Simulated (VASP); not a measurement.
# Si4Sn (Pm-3m) in VASP: relaxation of cell and atoms with PBE

Aim: the relaxation of cell and atoms of Si4Sn with PBE.

All numbers are computed with VASP 6.6.1; they aren't measurements. Logs are shortened: lines on timing, memory, paths and dates and some standing lists are left out, and cuts for length are marked.

## 1. The cell of the first run

The structure is cubic, space group Pm-3m (No. 221). The conventional cell has a = 4.717 Å, b = 4.717 Å, c = 4.717 Å, α = 90.00°, β = 90.00°, γ = 90.00°. Si (site symmetry 4/mmm) has 2 Sn at 2.36 Å within 3.1 Å. Within 4.4 Å of Si (site symmetry m-3m) lie 12 Si at 3.34 Å and 8 Sn at 4.09 Å. Within 3.1 Å of Sn (site symmetry m-3m) lie 6 Si at 2.36 Å.

The cell was generated, and may not be a known phase.

## 2. Relaxation of cell and atoms, PBE

The input, INCAR:

```
SYSTEM = Si4Sn
  PREC = Accurate
  ENCUT = 500
  EDIFF = 1E-7
  ISMEAR = 0
  SIGMA = 0.2
  LREAL = .FALSE.
  LASPH = .TRUE.
  NELM = 120
  ALGO = Normal
  ISIF = 3
  LWAVE = .FALSE.
  LCHARG = .FALSE.
  GGA = PE
  IBRION = 2
  NSW = 36
  EDIFFG = -0.08
  GGA_COMPAT = .FALSE.
  NELMIN = 4
```

The input, KPOINTS:

```
Automatic mesh
0
G
  4 4 4
  0 0 0
```

The input, POSCAR:

```
Si4Sn
1.0
    4.7173470400      0.0000000000      0.0000000000
    0.0000000000      4.7173470400      0.0000000000
    0.0000000000      0.0000000000      4.7173470400
Si Sn
4 1
Direct
    0.5000000000      0.0000000000      0.0000000000
    0.0000000000      0.5000000000      0.0000000000
    0.0000000000      0.0000000000      0.5000000000
    0.5000000000      0.5000000000      0.5000000000
    0.0000000000      0.0000000000      0.0000000000
```

Potentials or basis: VASP PAW PBE potentials, release 64 (Si, Sn_d).

The run is started by

```
$ cat potpaw_PBE.64/Si/POTCAR potpaw_PBE.64/Sn_d/POTCAR > POTCAR
$ mpirun -np 1 vasp_std > vasp.out
```

OUTCAR:

```text
SYSTEM = Si4Sn
   PREC = Accurate
   ENCUT = 500
   EDIFF = 1E-7
   ISMEAR = 0
   LREAL = .FALSE.
   LASPH = .TRUE.
   NELM = 120
   ISIF = 3
   GGA = PE
   IBRION = 2
   NSW = 36
   EDIFFG = -0.08
   NELMIN = 4

 ion  position               nearest neighbor table
   1  0.500  0.000  0.000-   5 2.36   5 2.36
   2  0.000  0.500  0.000-   5 2.36   5 2.36
   3  0.000  0.000  0.500-   5 2.36   5 2.36
   4  0.500  0.500  0.500-
   5  0.000  0.000  0.000-   1 2.36   2 2.36   3 2.36   3 2.36   2 2.36   1 2.36

  LATTYP: Found a simple cubic cell.
 ALAT       =     4.7173470400

  Lattice vectors:

 A1 = (   4.7173470400,   0.0000000000,   0.0000000000)
 A2 = (   0.0000000000,   4.7173470400,   0.0000000000)
 A3 = (   0.0000000000,   0.0000000000,   4.7173470400)

Analysis of symmetry for initial positions (statically):
=====================================================================
 Subroutine PRICEL returns:
 Original cell was already a primitive cell.

 Routine SETGRP: Setting up the symmetry group for a
 simple cubic supercell.

 Subroutine GETGRP returns: Found 48 space group operations
 (whereof 48 operations were pure point group operations)
 out of a pool of 48 trial point group operations.

The static configuration has the point symmetry O_h .

Analysis of symmetry for dynamics (positions and initial velocities):
=====================================================================
 Subroutine PRICEL returns:
 Original cell was already a primitive cell.

 Routine SETGRP: Setting up the symmetry group for a
 simple cubic supercell.

 Subroutine GETGRP returns: Found 48 space group operations
 (whereof 48 operations were pure point group operations)
 out of a pool of 48 trial point group operations.

The dynamic configuration has the point symmetry O_h .

 Subroutine INISYM returns: Found 48 space group operations
 (whereof 48 operations are pure point group operations),
 and found     1 'primitive' translations

----------------------------------------------------------------------------------------

                                     Primitive cell

  volume of cell :     104.9768

  direct lattice vectors                    reciprocal lattice vectors
     4.717347040  0.000000000  0.000000000     0.211983556  0.000000000  0.000000000
     0.000000000  4.717347040  0.000000000     0.000000000  0.211983556  0.000000000
     0.000000000  0.000000000  4.717347040     0.000000000  0.000000000  0.211983556

  length of vectors
     4.717347040  4.717347040  4.717347040     0.211983556  0.211983556  0.211983556

  position of ions in fractional coordinates (direct lattice)
[... 56 lines left out ...]
   dimension x,y,z NGXF=    72 NGYF=   72 NGZF=   72
   ions per type =               4   1
   NGX,Y,Z   is equivalent  to a cutoff of  12.69, 12.69, 12.69 a.u.
   NGXF,Y,Z  is equivalent  to a cutoff of  25.37, 25.37, 25.37 a.u.
 SYSTEM =  Si4Sn
   PREC   = accura    normal or accurate (medium, high low for compatibility)
   ISTART =      0    job   : 0-new  1-cont  2-samecut
   ICHARG =      2    charge: 1-file 2-atom 10-const
   ISPIN  =      1    spin polarized calculation?
   LNONCOLLINEAR =      F non collinear calculations
   LSORBIT =      F    spin-orbit coupling
   LASPH  =      T    aspherical Exc in radial PAW
   ENCUT  =  500.0 eV  36.75 Ry    6.06 a.u.   8.60  8.60  8.60*2*pi/ulx,y,z
   NELM   =    120;   NELMIN=  4; NELMDL= -5     # of ELM steps
   EDIFF  = 0.1E-06   stopping-criterion for ELM
   LREAL  =      F    real-space projection
   EDIFFG = -.8E-01   stopping-criterion for IOM
   NSW    =     36    number of steps for IOM
   IBRION =      2    ionic relax: 0-MD 1-quasi-New 2-CG
   NFREE  =      1    steps in history (QN), initial steepest desc. (CG)
   ISIF   =      3    stress and relaxation
   ISYM   =      2    0-nonsym 1-usesym 2-fastsym
   POTIM  = 0.5000    time-step for ionic-motion
   TEBEG  =    0.0;   TEEND  =   0.0 temperature during run
   PSTRESS=    0.0 pullay stress
   NELECT =      30.0000    total number of electrons
   NUPDOWN=      -1.0000    fix difference up-down
   EMIN   =  10.00;   EMAX   =-10.00  energy-range for DOS
   EFERMI =   0.00;   METHOD = LEGACY
   ISMEAR =     0;   SIGMA  =   0.20  broadening in eV -4-tet -1-fermi 0-gaus
   EFERMI_NEDOS =   21; number of points for ismear=-14 and -15
   IALGO  =     38    algorithm
   IMIX   =      4    mixing-type and parameters
     AMIX     =   0.40;   BMIX     =  1.00
     AMIX_MAG =   1.60;   BMIX_MAG =  1.00
  volume/ion in A,a.u.               =      21.00       141.68
  Fermi-wavevector in a.u.,A,eV,Ry     =   1.078328  2.037744 15.820727  1.162791
  Thomas-Fermi vector in A             =   2.214263
   LORBIT       =      0    0 simple, 1 ext, 2 COOP (PROOUT), +10 PAW based schemes
   GGA     = PE    functional components
   LHFCALC =     F    Hartree Fock is set to
   AEXX    =    0.0000 exact exchange contribution
   IVDW    =     0    specifies the selected vdW correction
   LEPSILON=     F    determine dielectric tensor
   LRPA    =     F    only Hartree local field effects (RPA)
 conjugate gradient relaxation of ions
 non-spin polarized calculation
 Gauss-broadening in eV      SIGMA  =   0.20
  energy-cutoff  :      500.00
  volume of cell :      104.98
 maximum number of plane-waves:      2680
 NGX is ok and might be reduce to    36

--------------------------------------- Ionic step        1  -------------------------------------------

 number of electron      29.9999987 magnetization

 Free energy of the ion-electron system (eV)
  ---------------------------------------------------
  ext. energy  EPLUGINS =         0.00000000
  ---------------------------------------------------
  free energy    TOTEN  =       -16.53532426 eV

  energy without entropy =      -16.46194760  energy(sigma->0) =      -16.49863593

 E-fermi :   6.6325     XC(G=0):  -9.9325

 val. band max:        6.6178734936   @ k =   0.0000   0.0000   0.0000
 cond. band min:       6.6360033361   @ k =   0.2500   0.2500   0.2500
 fundamental gap:      0.0181298424
 Fermi energy:         6.6325481801

 k-point     1 :       0.0000    0.0000    0.0000
  band No.  band energies     occupation
      1     -15.1728      2.00000
      2     -15.1728      2.00000
      3     -14.9033      2.00000
      4     -14.9033      2.00000
      5     -14.9033      2.00000
      6      -6.0642      2.00000
[... 286 lines left out ...]
--------------------------------------- Ionic step        3  -------------------------------------------

 number of electron      30.0000012 magnetization

 Free energy of the ion-electron system (eV)
  ---------------------------------------------------
  ext. energy  EPLUGINS =         0.00000000
  ---------------------------------------------------
  free energy    TOTEN  =       -17.81425347 eV

  energy without entropy =      -17.73567694  energy(sigma->0) =      -17.77496520

 E-fermi :   4.2992     XC(G=0):  -8.9829

 val. band max:        4.2630941159   @ k =   0.2500   0.2500   0.0000
 cond. band min:       4.3434274784   @ k =   0.0000   0.0000   0.0000
 fundamental gap:      0.0803333625
 Fermi energy:         4.2991856870

 k-point     1 :       0.0000    0.0000    0.0000
  band No.  band energies     occupation
      1     -16.9317      2.00000
      2     -16.9317      2.00000
      3     -16.7952      2.00000
      4     -16.7952      2.00000
      5     -16.7952      2.00000
      6      -6.7443      2.00000
[... 241 lines left out ...]
  FREE ENERGIE OF THE ION-ELECTRON SYSTEM (eV)
  ---------------------------------------------------
  free  energy   TOTEN  =       -17.8142534691 eV

  energy  without entropy=      -17.7356769356  energy(sigma->0) =      -17.77496520

 reached required accuracy - stopping structural energy minimisation
```

OSZICAR:

```text
N       E                     dE             d eps       ncg     rms          rms(c)
DAV:   1     0.183505194611E+03    0.18351E+03   -0.12903E+04   380   0.157E+03
DAV:   2     0.263253724305E+01   -0.18087E+03   -0.17501E+03   388   0.359E+02
DAV:   3    -0.161593174491E+02   -0.18792E+02   -0.17811E+02   497   0.106E+02
[... 32 lines left out ...]
DAV:   7    -0.178142533520E+02    0.43279E-05   -0.26365E-05   426   0.458E-02    0.949E-03
DAV:   8    -0.178142544219E+02   -0.10699E-05   -0.22881E-06   553   0.143E-02    0.197E-03
DAV:   9    -0.178142536032E+02    0.81871E-06   -0.35752E-07   378   0.622E-03    0.435E-04
DAV:  10    -0.178142534926E+02    0.11057E-06   -0.16937E-08   205   0.105E-03    0.272E-04
DAV:  11    -0.178142534691E+02    0.23550E-07   -0.53230E-09   208   0.523E-04
   3 F= -.17814253E+02 E0= -.17774965E+02  d E =-.127893E+01
```

CONTCAR:

```text
Si4Sn
   1.00000000000000
     5.1091652024724050   -0.0000000000000000   -0.0000000000000000
    -0.0000000000000000    5.1091652024724050   -0.0000000000000000
    -0.0000000000000000   -0.0000000000000000    5.1091652024724050
  Si              Sn
     4     1
Direct
     0.5000000000000000    0.0000000000000000    0.0000000000000000
     0.0000000000000000    0.5000000000000000    0.0000000000000000
     0.0000000000000000    0.0000000000000000    0.5000000000000000
     0.5000000000000000    0.5000000000000000    0.5000000000000000
     0.0000000000000000    0.0000000000000000    0.0000000000000000

  0.00000000E+00  0.00000000E+00  0.00000000E+00
  0.00000000E+00  0.00000000E+00  0.00000000E+00
  0.00000000E+00  0.00000000E+00  0.00000000E+00
  0.00000000E+00  0.00000000E+00  0.00000000E+00
  0.00000000E+00  0.00000000E+00  0.00000000E+00
```

It took 42 s on 1 thread of Intel Xeon 8481C, shared host; peak memory 0.21 GiB.

Results:

```yaml
Free_energy: -17.8143 eV
Relaxed_volume: 26.67 Å³/atom
Relaxed_cell: a = 5.109 Å, b = 5.109 Å, c = 5.109 Å, α = 90.00°, β = 90.00°, γ = 90.00°
Space_group_after_relaxing_to_0.1_Å: Pm-3m (No. 221)
Energy_gained_by_relaxing: 255.8 meV/atom
Ionic_steps: 3
Pressure_after_relaxing: 0.2 GPa
Band_gap_on_the_k_mesh: zero (bands 15 and 16 overlap by 2.07 eV)
```

Step by step:
```
step  energy change (eV)  largest force (eV/Å)  pressure (GPa)  volume (Å³)
   1              0.0000                0.0000           17.65       104.98
   2             -1.1890                0.0000           -2.62       144.18
   3             -1.2789                0.0000            0.17       133.37
```

Final structure:
```xyz
5
Lattice="5.1092 0.0000 0.0000 0.0000 5.1092 0.0000 0.0000 0.0000 5.1092" Properties=species:S:1:pos:R:3 pbc="T T T"
Si    2.5546    0.0000    0.0000
Si    0.0000    2.5546    0.0000
Si    0.0000    0.0000    2.5546
Si    2.5546    2.5546    2.5546
Sn    0.0000    0.0000    0.0000
```

Levels at points of the mesh, in eV from the Fermi level:
```
           k point  band 12  band 13  band 14  band 15  band 16  band 17  band 18  band 19
(0.00, 0.00, 0.00)    -4.20    -1.01     0.04     0.04     0.04     1.24     1.24     1.24
(0.50, 0.00, 0.00)    -3.41    -1.05    -1.05     0.10     0.78     0.94     1.37     1.37
(0.50, 0.50, 0.00)    -1.03    -0.92    -0.92    -0.07    -0.07     0.38     1.90     2.33
(0.50, 0.50, 0.50)    -2.94    -2.94     2.00     2.00     3.26     3.26     3.26     3.26
```

Caveat: the volume moved by over 15 % at a fixed basis, so the end points are rough; spin-orbit coupling is left out, which moves the levels of the heavy elements.

The gap in the log of VASP goes by the Fermi energy; the results here count the filled bands.